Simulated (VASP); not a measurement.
# HfTiTe2S2 in VASP: notebook

The runs below take HfTiTe2S2 through single point, with PBE+D3(BJ).

All numbers are computed with VASP 6.6.1; they aren't measurements. Logs are shortened: lines on timing, memory, paths and dates and some standing lists are left out, and cuts for length are marked.

## 1. The cell of the first run

The cell holds a slab with vacuum, 6 atoms: a = 3.653 Å, b = 3.653 Å, c = 23.995 Å, α = 90.00°, β = 90.00°, γ = 120.00°.

## 2. Single point, PBE+D3(BJ) (layers slid over each other)

File INCAR:

```
  ALGO = Normal
  DIPOL = 0.5 0.5 0.406
  EDIFF = 1E-6
  ENCUT = 400
  GGA = PE
  GGA_COMPAT = False
  IDIPOL = 3
  ISIF = 2
  ISMEAR = 0
  IVDW = 12
  LASPH = True
  LCHARG = False
  LDIPOL = True
  LREAL = False
  LWAVE = False
  NBANDS = 32
  NELM = 120
  NELMDL = -8
  PREC = Accurate
  SIGMA = 0.05
```

File KPOINTS:

```
k-points
0
Gamma
  9 9 1
```

File POSCAR:

```
HfTiTe2S2
1.0
    3.6527202394      0.0000000000      0.0000000000
   -1.8263601197      3.1633485202      0.0000000000
    0.0000000000      0.0000000000     23.9947258094
Ti Te Hf S
1 2 1 2
Direct
    0.0000000000      0.0000000000      0.2622203782
    0.3333333333      0.6666666667      0.3368995427
    0.3333333333      0.6666666667      0.1875412137
   -0.3333333333      0.8333333333      0.5492569111
    0.0000000000      1.5000000000      0.6099142756
    0.3333333333      1.1666666667      0.4885995467
```

Potentials or basis: VASP PAW PBE potentials, release 64 (Ti_sv, Te, Hf_pv, S).

Run with:

```sh
cat potpaw_PBE.64/Ti_sv/POTCAR potpaw_PBE.64/Te/POTCAR potpaw_PBE.64/Hf_pv/POTCAR potpaw_PBE.64/S/POTCAR > POTCAR
mpirun -np 1 vasp_std > vasp.out
```

OUTCAR:

```text
EDIFF = 1E-6
   ENCUT = 400
   GGA = PE
   ISIF = 2
   ISMEAR = 0
   IVDW = 12
   LASPH = True
   LREAL = False
   NELM = 120
   NELMDL = -8
   PREC = Accurate
 IVDW          = 12

 ion  position               nearest neighbor table
   1  0.000  0.000  0.262-   3 2.77   2 2.77   3 2.77   2 2.77   3 2.77   2 2.77
   2  0.333  0.667  0.337-   1 2.77   1 2.77   1 2.77   3 3.58
   3  0.333  0.667  0.188-   1 2.77   1 2.77   1 2.77   2 3.58
   4  0.667  0.833  0.549-   6 2.56   6 2.56   6 2.56   5 2.56   5 2.56   5 2.56
   5  0.000  0.500  0.610-   4 2.56   4 2.56   4 2.56
   6  0.333  0.167  0.489-   4 2.56   4 2.56   4 2.56

  LATTYP: Found a hexagonal cell.
 ALAT       =     3.6527202394
 C/A-ratio  =     6.5690017950

  Lattice vectors:

 A1 = (   3.6527202394,   0.0000000000,   0.0000000000)
 A2 = (  -1.8263601197,   3.1633485202,   0.0000000000)
 A3 = (   0.0000000000,   0.0000000000,  23.9947258094)

Analysis of symmetry for initial positions (statically):
=====================================================================
 Subroutine PRICEL returns:
 Original cell was already a primitive cell.

 Routine SETGRP: Setting up the symmetry group for a
 hexagonal supercell.

 Subroutine GETGRP returns: Found  2 space group operations
 (whereof  2 operations were pure point group operations)
 out of a pool of 24 trial point group operations.

The static configuration has the point symmetry C_1h.

Analysis of symmetry for dynamics (positions and initial velocities):
=====================================================================
 Subroutine PRICEL returns:
 Original cell was already a primitive cell.

 Routine SETGRP: Setting up the symmetry group for a
 hexagonal supercell.

 Subroutine GETGRP returns: Found  2 space group operations
 (whereof  2 operations were pure point group operations)
 out of a pool of 24 trial point group operations.

The dynamic configuration has the point symmetry C_1h.

 Subroutine INISYM returns: Found  2 space group operations
 (whereof  2 operations are pure point group operations),
 and found     1 'primitive' translations

----------------------------------------------------------------------------------------

                                     Primitive cell

  volume of cell :     277.2549

  direct lattice vectors                    reciprocal lattice vectors
     3.652720239  0.000000000  0.000000000     0.273768571  0.158060358  0.000000000
[... 103 lines left out ...]
   PSTRESS=    0.0 pullay stress
   NELECT =      46.0000    total number of electrons
   NUPDOWN=      -1.0000    fix difference up-down
   EMIN   =  10.00;   EMAX   =-10.00  energy-range for DOS
   EFERMI =   0.00;   METHOD = LEGACY
   ISMEAR =     0;   SIGMA  =   0.05  broadening in eV -4-tet -1-fermi 0-gaus
   EFERMI_NEDOS =   21; number of points for ismear=-14 and -15
   IALGO  =     38    algorithm
   IMIX   =      4    mixing-type and parameters
     AMIX     =   0.40;   BMIX     =  1.00
     AMIX_MAG =   1.60;   BMIX_MAG =  1.00
  volume/ion in A,a.u.               =      46.21       311.83
  Fermi-wavevector in a.u.,A,eV,Ry     =   0.899569  1.699938 11.010160  0.809224
  Thomas-Fermi vector in A             =   2.022419
   LORBIT       =      0    0 simple, 1 ext, 2 COOP (PROOUT), +10 PAW based schemes
   GGA     = PE    functional components
   LHFCALC =     F    Hartree Fock is set to
   AEXX    =    0.0000 exact exchange contribution
   IVDW    =    12    specifies the selected vdW correction
   LEPSILON=     F    determine dielectric tensor
   LRPA    =     F    only Hartree local field effects (RPA)
 non-spin polarized calculation
 Gauss-broadening in eV      SIGMA  =   0.05
  energy-cutoff  :      400.00
  volume of cell :      277.25
 maximum number of plane-waves:      5088
   NGX = 11   NGY = 11   NGZ = 79

 dipolmoment           0.000000      0.000000     -0.000681 electrons x Angstroem

 number of electron      45.9999990 magnetization

 dipolmoment           0.000000      0.000000      0.008874 electrons x Angstroem

 Free energy of the ion-electron system (eV)
  ---------------------------------------------------
  ext. energy  EPLUGINS =         0.00000000
  ---------------------------------------------------
  free energy    TOTEN  =       -38.75544607 eV

  energy without entropy =      -38.75326166  energy(sigma->0) =      -38.75435386

 E-fermi :   0.4702     XC(G=0):  -5.6805

 val. band max:        0.2967016814   @ k =   0.0000   0.1111   0.0000
 cond. band min:       0.4873844008   @ k =   0.0000   0.4444   0.0000
 fundamental gap:      0.1906827194
 Fermi energy:         0.4702247641

 k-point     1 :       0.0000    0.0000    0.0000
  band No.  band energies     occupation
      1     -56.5642      2.00000
      2     -32.8572      2.00000
      3     -32.8562      2.00000
      4     -32.7529      2.00000
      5     -31.3352      2.00000
      6     -31.2295      2.00000
[... 829 lines left out ...]
     31       3.8957      0.00000
     32       4.7621      0.00000

 [... further k-points ...]

------------------------ aborting loop because EDIFF is reached ----------------------------------------

 vacuum level on the upper side and lower side of the slab       (xc-potential included)        -0.105        -0.203

 Edisp (eV)   -2.00463

 E8    (eV) :    -0.9281

  FORCE on cell =-STRESS in cart. coord.  units (eV):
  Direction    XX          YY          ZZ          XY          YZ          ZX
  --------------------------------------------------------------------------------------
  -------------------------------------------------------------------------------------
  Total      -0.94047    -0.90557    -0.90583    -0.03023     0.00801     0.01387
  in kB      -5.43473    -5.23304    -5.23455    -0.17467     0.04629     0.08017
  external pressure =       -5.30 kB  Pullay stress =        0.00 kB

 VOLUME and BASIS-vectors are now :
 -----------------------------------------------------------------------------
  energy-cutoff  :      400.00
  volume of cell :      277.25
      direct lattice vectors                 reciprocal lattice vectors
     3.652720239  0.000000000  0.000000000     0.273768571  0.158060358  0.000000000
    -1.826360120  3.163348520  0.000000000     0.000000000  0.316120716  0.000000000
     0.000000000  0.000000000 23.994725809     0.000000000  0.000000000  0.041675825

 POSITION                                       TOTAL-FORCE (eV/Angst)
 -----------------------------------------------------------------------------------
      0.00000      0.00000      6.29191         0.002910      0.001680      0.060551
     -0.00000      2.10890      8.08381        -0.007635     -0.004408      0.214909
     -0.00000      2.10890      4.50000        -0.000242     -0.000140     -0.154716
      0.91318      2.63612     13.17927         0.004783      0.002762     -0.022138
     -0.91318      1.58167     14.63473        -0.002288     -0.001321     -0.259215
      0.91318      0.52722     11.72381         0.002472      0.001427      0.160609
 -----------------------------------------------------------------------------------
    total drift:                                0.000120      0.000069     -0.001363

  FREE ENERGIE OF THE ION-ELECTRON SYSTEM (eV)
  ---------------------------------------------------
  free  energy   TOTEN  =       -40.7600712736 eV

  energy  without entropy=      -40.7578868650  energy(sigma->0) =      -40.75897907

 vacuum level on the upper side and lower side of the slab         5.650         5.528
```

OSZICAR:

```text
N       E                     dE             d eps       ncg     rms          rms(c)
DAV:   1     0.303532851448E+03    0.30353E+03   -0.18533E+04  1888   0.999E+02
DAV:   2    -0.572380328077E+01   -0.30926E+03   -0.29752E+03  1976   0.267E+02
DAV:   3    -0.393271121036E+02   -0.33603E+02   -0.33181E+02  2424   0.805E+01
[... 37 lines left out ...]
DAV:  41    -0.387554365078E+02   -0.59016E-05   -0.15248E-06  1536   0.781E-03    0.706E-03
DAV:  42    -0.387554397862E+02   -0.32783E-05   -0.10352E-06  1520   0.625E-03    0.521E-03
DAV:  43    -0.387554442655E+02   -0.44793E-05   -0.74318E-07  1392   0.546E-03    0.387E-03
DAV:  44    -0.387554457270E+02   -0.14615E-05   -0.35181E-07  1360   0.298E-03    0.339E-03
DAV:  45    -0.387554460675E+02   -0.34048E-06   -0.10799E-07  1200   0.188E-03
   1 F= -.40760071E+02 E0= -.40758979E+02  d E =-.218441E-02
```

Run time: 14 min. Hardware: 1 thread of Intel Xeon 8259CL, shared host; peak memory 0.4 GiB.

Results:

| Quantity | Value |
| --- | --- |
| Free energy | -40.7601 eV |
| Largest force | 0.259 eV/Å |
| Band gap on the k mesh | zero (bands 23 and 24 overlap by 0.02 eV) |
| Dispersion energy per atom | -0.334 eV |

Forces on the atoms (eV/Å):
```
Ti   0.003  0.002  0.061
Te  -0.008 -0.004  0.215
Te   0.000  0.000 -0.155
Hf   0.005  0.003 -0.022
S   -0.002 -0.001 -0.259
S    0.002  0.001  0.161
```

Caveat: the cell differs from its parent crystal (layers slid over each other); spin-orbit coupling is left out, which moves the levels of the heavy elements.

## 3. Single point, PBE+D3(BJ) (layers slid over each other)

File INCAR:

```
SYSTEM = HfTiTe2S2
PREC = Accurate
ENCUT = 400
EDIFF = 1E-6
ISMEAR = 0
SIGMA = 0.05
LREAL = .FALSE.
LASPH = .TRUE.
NELM = 120
ALGO = Normal
ISIF = 2
LWAVE = .FALSE.
LCHARG = .FALSE.
LDIPOL = .TRUE.
IDIPOL = 3
DIPOL = 0.5 0.5 0.406
GGA = PE
IVDW = 12
NBANDS = 32
GGA_COMPAT = .FALSE.
NELMDL = -8
```

File KPOINTS:

```
regular mesh
0
G
  9 9 1
  0 0 0
```

POSCAR: that of step 2 with these lines changed.

```diff
@@ -11,4 +11,4 @@
     0.3333333333      0.6666666667      0.1875412137
-   -0.3333333333      0.8333333333      0.5492569111
-    0.0000000000      1.5000000000      0.6099142756
-    0.3333333333      1.1666666667      0.4885995467
+    0.0000000000      0.5000000000      0.5492569111
+    0.3333333333      1.1666666667      0.6099142756
+    0.6666666667      0.8333333333      0.4885995467
```

Potentials or basis: VASP PAW PBE potentials, release 64 (Ti_sv, Te, Hf_pv, S).

Run with:

```sh
cat potpaw_PBE.64/Ti_sv/POTCAR potpaw_PBE.64/Te/POTCAR potpaw_PBE.64/Hf_pv/POTCAR potpaw_PBE.64/S/POTCAR > POTCAR
mpirun -np 1 vasp_std > vasp.out
```

It took 15 min on 1 thread of Intel Xeon 8259CL, shared host; peak memory 0.4 GiB.

Results (log left out):

- Free energy: -40.7461 eV
- Largest force: 0.263 eV/Å
- Band gap on the k mesh: zero (bands 23 and 24 overlap by 0.02 eV)
- Dispersion energy per atom: -0.334 eV

Forces on the atoms (eV/Å):
```
Ti  -0.008 -0.005  0.064
Te  -0.018 -0.011  0.172
Te   0.004  0.002 -0.159
Hf  -0.008 -0.005 -0.010
S    0.013  0.007 -0.263
S    0.019  0.011  0.195
```

Levels at points of the mesh, in eV from the Fermi level:
```
           k point  band 19  band 20  band 21  band 22  band 23  band 24  band 25  band 26  band 27  band 28
(0.00, 0.00, 0.00)    -1.05    -0.71    -0.71     0.03     0.03     0.75     1.00     1.00     1.73     2.97
```

Caveat: the cell differs from its parent crystal (layers slid over each other); spin-orbit coupling is left out, which moves the levels of the heavy elements.
